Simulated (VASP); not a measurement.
The system is HfO2.

```
CELL_PARAMETERS angstrom
3.59325 0.00000 0.00000
0.00000 3.59325 0.00000
0.00000 0.00000 5.22307
ATOMIC_POSITIONS crystal
Hf 0.00000 0.00000 0.00000
Hf 0.50000 0.50000 0.50000
O 0.00000 0.50000 0.19721
O 0.50000 0.00000 0.30279
O 0.50000 0.00000 0.80279
O 0.00000 0.50000 0.69721
```

| Quantity | Value |
| --- | --- |
| Program | VASP 6.6.1 |
| Task | relaxation of cell and atoms |
| Functional | LDA |
| Potentials or basis | VASP PAW LDA potentials, release 64 (Hf_pv, O) |
| Cutoff | 600 eV |
| k mesh | 5 × 5 × 4 |
| Occupations | gaussian, width 0.03 eV |
| Spin | no spin polarisation |

At the start: pressure -14.6 GPa; volume 11.24 Å³/atom.

**Question.** How do energy, volume and symmetry change on relaxing?

**Answer.** Over 19 steps the energy falls by 31.4 meV/atom and the volume is 10.50 Å³/atom (-6.6 %); space group P4_2/nmc (No. 137, to 0.1 Å) before and after.

The path:
```
step  energy change (eV)  largest force (eV/Å)  pressure (GPa)  volume (Å³)
   1              0.0000                0.1614          -14.56        67.44
   2              0.3520                0.8819           32.07        57.95
   3             -0.1827                0.1719           -0.57        63.74
   4             -0.1829                0.1811           -0.20        63.65
   5             -0.1828                0.1887            0.14        63.58
   6             -0.1895                0.1663            0.20        63.43
   7             -0.1955                0.1199            0.43        63.09
   8             -0.2000                0.0622           -0.22        63.14
   9             -0.2017                0.0037           -0.89        63.20
  10             -0.2021                0.0070            0.54        62.84
  11             -0.2024                0.0054            0.02        62.98
  12             -0.2024                0.0059           -0.05        62.99
  13             -0.2024                0.0052           -0.03        62.98
  14             -0.2024                0.0074            0.01        62.97
  15             -0.2024                0.0076            0.04        62.96
  16             -0.2024                0.0053           -0.03        62.97
  17             -0.2024                0.0049           -0.05        62.98
  18             -0.2024                0.0037           -0.04        62.97
  19             -0.1886                0.0046            0.04        62.97
```

Final structure:
```
Hf O
1.0
     3.52394    0.00000    0.00000
     0.00000    3.52394    0.00000
     0.00000    0.00000    5.07086
Hf O
2 4
Direct
  0.00000 0.00000 0.00000
  0.50000 0.50000 0.50000
  0.00000 0.50000 0.20594
  0.50000 0.00000 0.29406
  0.50000 0.00000 0.79406
  0.00000 0.50000 0.70594
```

Where two steps share one volume, the run began anew on that cell with a basis built for it.

The LDA cell relaxation behind this (6 atoms in its input) took 3.8 min on 2 MPI ranks of Intel Xeon 6975P-C (Granite Rapids). Command: `mpirun -np 2 vasp_std > vasp.out`. The host was shared with other jobs.
